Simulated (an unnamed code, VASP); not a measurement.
## AgI: VASP beside the unnamed code

```xyz
4
Lattice="4.6504 0.0000 0.0000 -2.3252 4.0274 0.0000 0.0000 0.0000 7.6190" Properties=species:S:1:pos:R:3 pbc="T T T"
I     0.0000    2.6849    3.8095
I     2.3252    1.3425    0.0000
Ag    0.0000    2.6849    0.9905
Ag    2.3252    1.3425    4.7999
```

Alike in both runs: task single point; functional LDA; k mesh 7 × 7 × 4; occupations fermi-dirac, width 0.05 eV; no spin polarisation.

```csv
,VASP,unnamed code
version,VASP 6.6.1,unnamed code
potentials or method,"VASP PAW LDA potentials, release 64 (I, Ag)",unnamed-code PAW
plane-wave cutoff (eV),500,420
valence electrons in the cell,36,72
```

|  | VASP | unnamed code | unnamed code less VASP |
| --- | --- | --- | --- |
| gap on the k mesh at the Fermi level (eV) | 1.12 | 1.09 | -0.033 |
| least direct gap on the mesh (eV) | 1.12 | 1.09 | -0.033 |
| pressure (GPa) | -3.4 | -3.4 | 0.00 |
| traceless stress, the component that is largest in VASP (GPa) | 0.15 | 0.15 | -0.003 |
| rms of the force components (eV/Å) | 0.037 | 0.037 | -0.0001 |

LDA's correlation is that of Perdew and Zunger in VASP and of Perdew and Wang (1992) in the unnamed code. Atom by atom the forces differ by 0.000 eV/Å (rms over components). VASP's potentials hold 36 valence electrons a cell and the unnamed code's 72, so a difference there can come from the potentials and not from the codes.

Neither program's run includes spin-orbit coupling. Noted on the unnamed code's run: odd divisions of the mesh miss points on the zone boundary, where band edges often lie, so the gap on the mesh can be too wide.

Run times:

- unnamed code: 7.3 s of wall time on 2 threads of an Intel Xeon at 2.7 GHz, started by `dft run input.yaml --threads 2 --pin off --max-ram 5632MiB --backend cpu --events-out ev --progress --plain --runs-dir out`.

Each run was timed once on a shared host, so it is rough. A run may also have computed things that aren't shown. The unnamed code was a development build.
